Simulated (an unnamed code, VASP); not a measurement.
# Two plane-wave programs on GaN

```
Ga N
1.0
     0.54930    2.55894    2.55894
     2.55894    0.54930    2.55894
     2.55894    2.55894    0.54930
Ga N
1 1
Direct
  0.00000 0.00000 0.00000
  0.75000 0.75000 0.75000
```

Alike in both runs: task single point; functional PBE; k mesh 12 × 12 × 12; occupations gaussian, width 0.05 eV; no spin polarisation.

```csv
,VASP,unnamed code
version,VASP 6.6.1,unnamed code
potentials or method,"VASP PAW PBE potentials, release 64 (Ga_d, N), cutoff 520 eV","scalar-relativistic, plane waves, PAW"
valence electrons in the cell,18,18
```

```tsv
	VASP	unnamed code	unnamed code less VASP
gap on the k mesh at the Fermi level (eV)	none	none	-
rms of the force components (eV/Å)	0.274	0.292	+0.0181
```

Atom by atom the forces differ by 0.018 eV/Å (rms over components). A gap of «none» marks a metal or a gap that the smearing closes. The functional is the same, so the differences come from potentials, cutoffs and numerics.

Cost of the runs:

|  | VASP | unnamed code |
| --- | --- | --- |
| wall time | not given | 6 s |
| run on | 1 core | 1 thread |
| processor | Intel Xeon 6975P-C (Granite Rapids) | Arm Neoverse V1 |
| launch command | `mpirun -np 1 vasp_std > vasp.out` | `dft run input.yaml --threads 1 --pin off --max-ram 2560MiB --backend cpu --events-out ev --progress --plain --runs-dir out` |

Each time is that of a single run on a shared host, so it is rough. A time includes anything else that the run computed. The unnamed code was a development build.
